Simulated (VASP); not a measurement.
# HfTe2WS2 (an interface model) in VASP: single point with PBEsol+D3(BJ)

Aim: the single point of HfTe2WS2 (an interface model) with PBEsol+D3(BJ).

All numbers are computed with VASP 6.6.1; they aren't measurements. Logs are shortened: lines on timing, memory, paths and dates and some standing lists are left out, and cuts for length are marked.

### Step 1. The cell of the first run

The cell holds layers of an interface, 6 atoms: a = 3.510 Å, b = 3.510 Å, c = 24.720 Å, α = 90.00°, β = 90.00°, γ = 120.00°.

### Step 2. Single point, PBEsol+D3(BJ)

INCAR reads:

```
PREC = Accurate ; ENCUT = 400
EDIFF = 1E-6 ; ISMEAR = 0
SIGMA = 0.04 ; LREAL = False
LASPH = True ; NELM = 120
ALGO = Normal ; ISIF = 2
LWAVE = False ; LCHARG = False
LDIPOL = True ; IDIPOL = 3
DIPOL = 0.5 0.5 0.508 ; GGA = PS
IVDW = 12 ; NBANDS = 33
GGA_COMPAT = False ; NELMDL = -8
```

KPOINTS reads:

```
Automatic mesh
0
Gamma
  12 12 1
```

POSCAR reads:

```
HfTe2WS2
1.0
    3.5098664064      0.0000000000      0.0000000000
   -1.7549332032      3.0396334718      0.0000000000
    0.0000000000      0.0000000000     24.7200000000
Te W S Hf
2 1 2 1
Direct
    0.6666666667      0.3333333333      0.3092662037
    0.6666666667      0.3333333333      0.4548520006
    0.3333333333      0.6666666667      0.3820337355
    0.3333333333      0.6666666667      0.5732395983
    0.0000000000      0.0000000000      0.6932619940
    0.6666666667      0.3333333333      0.6334629728
```

Potentials or basis: VASP PAW PBE potentials, release 64 (Te, W_sv, S, Hf_pv).

Command:

```
cat potpaw_PBE.64/Te/POTCAR potpaw_PBE.64/W_sv/POTCAR potpaw_PBE.64/S/POTCAR potpaw_PBE.64/Hf_pv/POTCAR > POTCAR
mpirun -np 1 vasp_std > vasp.out
```

OUTCAR:

```text
PREC = Accurate
   ENCUT = 400
   EDIFF = 1E-6
   ISMEAR = 0
   LREAL = False
   LASPH = True
   NELM = 120
   ISIF = 2
   GGA = PS
   IVDW = 12
   NELMDL = -8
 IVDW          = 12

 ion  position               nearest neighbor table
   1  0.667  0.333  0.309-   3 2.71   3 2.71   3 2.71   2 3.60
   2  0.667  0.333  0.455-   3 2.71   3 2.71   3 2.71   1 3.60
   3  0.333  0.667  0.382-   1 2.71   1 2.71   1 2.71   2 2.71   2 2.71   2 2.71
   4  0.333  0.667  0.573-   6 2.51   6 2.51   6 2.51
   5  0.000  0.000  0.693-   6 2.51   6 2.51   6 2.51
   6  0.667  0.333  0.633-   5 2.51   5 2.51   5 2.51   4 2.51   4 2.51   4 2.51

  LATTYP: Found a hexagonal cell.
 ALAT       =     3.5098664064
 C/A-ratio  =     7.0430031055

  Lattice vectors:

 A1 = (   3.5098664064,   0.0000000000,   0.0000000000)
 A2 = (  -1.7549332032,   3.0396334718,   0.0000000000)
 A3 = (   0.0000000000,   0.0000000000,  24.7200000000)

Analysis of symmetry for initial positions (statically):
=====================================================================
 Subroutine PRICEL returns:
 Original cell was already a primitive cell.

 Routine SETGRP: Setting up the symmetry group for a
 hexagonal supercell.

 Subroutine GETGRP returns: Found  6 space group operations
 (whereof  6 operations were pure point group operations)
 out of a pool of 24 trial point group operations.

The static configuration has the point symmetry C_3v.

Analysis of symmetry for dynamics (positions and initial velocities):
=====================================================================
 Subroutine PRICEL returns:
 Original cell was already a primitive cell.

 Routine SETGRP: Setting up the symmetry group for a
 hexagonal supercell.

 Subroutine GETGRP returns: Found  6 space group operations
 (whereof  6 operations were pure point group operations)
 out of a pool of 24 trial point group operations.

The dynamic configuration has the point symmetry C_3v.

 Subroutine INISYM returns: Found  6 space group operations
 (whereof  6 operations are pure point group operations),
 and found     1 'primitive' translations

----------------------------------------------------------------------------------------

                                     Primitive cell

  volume of cell :     263.7304

  direct lattice vectors                    reciprocal lattice vectors
     3.509866406  0.000000000  0.000000000     0.284911129  0.164493517  0.000000000
    -1.754933203  3.039633472  0.000000000     0.000000000  0.328987034  0.000000000
     0.000000000  0.000000000 24.720000000     0.000000000  0.000000000  0.040453074

  length of vectors
[... 99 lines left out ...]
   ISMEAR =     0;   SIGMA  =   0.04  broadening in eV -4-tet -1-fermi 0-gaus
   EFERMI_NEDOS =   21; number of points for ismear=-14 and -15
   IALGO  =     38    algorithm
   IMIX   =      4    mixing-type and parameters
     AMIX     =   0.40;   BMIX     =  1.00
     AMIX_MAG =   1.60;   BMIX_MAG =  1.00
  volume/ion in A,a.u.               =      43.96       296.62
  Fermi-wavevector in a.u.,A,eV,Ry     =   0.927759  1.753210 11.711033  0.860737
  Thomas-Fermi vector in A             =   2.053863
   LORBIT       =      0    0 simple, 1 ext, 2 COOP (PROOUT), +10 PAW based schemes
   GGA     = PS    functional components
   LHFCALC =     F    Hartree Fock is set to
   AEXX    =    0.0000 exact exchange contribution
   IVDW    =    12    specifies the selected vdW correction
   LEPSILON=     F    determine dielectric tensor
   LRPA    =     F    only Hartree local field effects (RPA)
 non-spin polarized calculation
 Gauss-broadening in eV      SIGMA  =   0.04
  energy-cutoff  :      400.00
  volume of cell :      263.73
 maximum number of plane-waves:      4814
 NGX is ok and might be reduce to    24
   NGX = 11   NGY = 11   NGZ = 81

 dipolmoment           0.000000      0.000000     -0.007755 electrons x Angstroem

 number of electron      47.9999993 magnetization

 dipolmoment           0.000000      0.000000      0.028999 electrons x Angstroem

 Free energy of the ion-electron system (eV)
  ---------------------------------------------------
  ext. energy  EPLUGINS =         0.00000000
  ---------------------------------------------------
  free energy    TOTEN  =       -45.04807222 eV

  energy without entropy =      -45.04738669  energy(sigma->0) =      -45.04772945

 E-fermi :   0.8563     XC(G=0):  -5.8017

 val. band max:        0.8511008096   @ k =   0.5000  -0.0000   0.0000
 cond. band min:       0.8934015945   @ k =   0.3333   0.3333   0.0000
 fundamental gap:      0.0423007849
 Fermi energy:         0.8562997980

 k-point     1 :       0.0000    0.0000    0.0000
  band No.  band energies     occupation
      1     -72.9224      2.00000
      2     -37.1520      2.00000
      3     -37.0998      2.00000
      4     -37.0998      2.00000
      5     -30.4517      2.00000
      6     -30.3144      2.00000
[... 673 lines left out ...]
     32       5.5227      0.00000
     33       5.5879      0.00000

------------------------ aborting loop because EDIFF is reached ----------------------------------------

 vacuum level on the upper side and lower side of the slab       (xc-potential included)         0.027        -0.430

 Edisp (eV)   -2.12274

 E8    (eV) :    -1.4748

  FORCE on cell =-STRESS in cart. coord.  units (eV):
  Direction    XX          YY          ZZ          XY          YZ          ZX
  --------------------------------------------------------------------------------------
  -------------------------------------------------------------------------------------
  Total      -0.64201    -0.64201    -0.06821     0.00000     0.00000    -0.00000
  in kB      -3.90025    -3.90025    -0.41438     0.00000     0.00000    -0.00000
  external pressure =       -2.74 kB  Pullay stress =        0.00 kB

 VOLUME and BASIS-vectors are now :
 -----------------------------------------------------------------------------
  energy-cutoff  :      400.00
  volume of cell :      263.73
      direct lattice vectors                 reciprocal lattice vectors
     3.509866406  0.000000000  0.000000000     0.284911129  0.164493517  0.000000000
    -1.754933203  3.039633472  0.000000000     0.000000000  0.328987034  0.000000000
     0.000000000  0.000000000 24.720000000     0.000000000  0.000000000  0.040453074

 POSITION                                       TOTAL-FORCE (eV/Angst)
 -----------------------------------------------------------------------------------
      1.75493      1.01321      7.64506        -0.000000     -0.000000     -0.038161
      1.75493      1.01321     11.24394        -0.000000      0.000000      0.036562
     -0.00000      2.02642      9.44387         0.000000     -0.000000     -0.001117
     -0.00000      2.02642     14.17048         0.000000     -0.000000      0.052623
      0.00000      0.00000     17.13744         0.000000     -0.000000     -0.049109
      1.75493      1.01321     15.65920        -0.000000      0.000000     -0.000798
 -----------------------------------------------------------------------------------
    total drift:                                0.000000     -0.000000      0.000366

  FREE ENERGIE OF THE ION-ELECTRON SYSTEM (eV)
  ---------------------------------------------------
  free  energy   TOTEN  =       -47.1708147486 eV

  energy  without entropy=      -47.1701292216  energy(sigma->0) =      -47.17047199

 vacuum level on the upper side and lower side of the slab         6.005         5.540
```

It took 5.5 min on 1 thread of Intel Xeon 8481C, shared host; peak memory 0.37 GiB.

Results:

- Free energy: -47.1708 eV
- Largest force: 0.053 eV/Å
- Band gap on the k mesh: zero (bands 24 and 25 overlap by 0.04 eV)
- Dispersion energy per atom: -0.354 eV

Forces in eV/Å, atoms in the order of the input:
```
Te   0.000  0.000 -0.038
Te   0.000  0.000  0.037
W    0.000  0.000 -0.001
S    0.000  0.000  0.053
S    0.000  0.000 -0.049
Hf   0.000  0.000 -0.001
```

Caveat: the PAW data sets were made with another functional, which shifts forces and pressure a little; spin-orbit coupling is left out, which moves the levels of the heavy elements.

The gap in the log of VASP goes by the Fermi energy; the results here count the filled bands.